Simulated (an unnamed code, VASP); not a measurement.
Two plane-wave programs on BaTiO3

```
Ba Ti O
1.0
     3.98333    0.00000    0.00000
     0.00000    2.86260    2.87534
     0.00000   -2.86260    2.87534
Ba Ti O
1 1 3
Direct
  0.00000 0.00341 0.00341
  0.50000 0.50341 0.50341
  0.50000 0.00341 0.50341
  0.50000 0.50341 0.00341
  0.00000 0.50341 0.50341
```

Alike in both runs: task relaxation of cell and atoms; functional PBE; k mesh 8 × 8 × 8; occupations gaussian, width 0.02 eV; no spin polarisation.

|  | VASP | unnamed code |
| --- | --- | --- |
| version | VASP 6.6.1 | unnamed code |
| potentials or method | VASP PAW PBE potentials, release 64 (Ba_sv, Ti_sv, O) | scalar-relativistic, plane waves, PAW |
| plane-wave cutoff (eV) | 600 | 420 |
| valence electrons in the cell | 40 | 40 |

|  | VASP | unnamed code | unnamed code less VASP |
| --- | --- | --- | --- |
| gap on the k mesh at the Fermi level, each at its own relaxed structure (eV) | 1.70 | 1.79 | +0.085 |
| relaxed volume (Å³/atom) | 13.11 | 12.99 | -0.120 |
| relaxed length of the cell vector where the two differ most in proportion (Å) | 4.032 | 4.020 | -0.0124 |

Neither program's run includes spin-orbit coupling.

Run times:

|  | VASP | unnamed code |
| --- | --- | --- |
| wall time | not given | 29 s |
| run on | 1 core | 4 threads |
| processor | virtual AMD Turin | AMD EPYC 7R43 (Zen 3) |
| launch command | `mpirun -np 1 vasp_std > vasp.out` | `dft run input.yaml --threads 4 --pin off --max-ram 10240MiB --backend cpu --events-out ev --progress --plain --runs-dir out` |

Each time is that of a single run on a host shared with other jobs, which can slow it. The unnamed code's time covers its whole relaxation, of 8 steps. The unnamed code was a development build. These times show the scale of the cost.
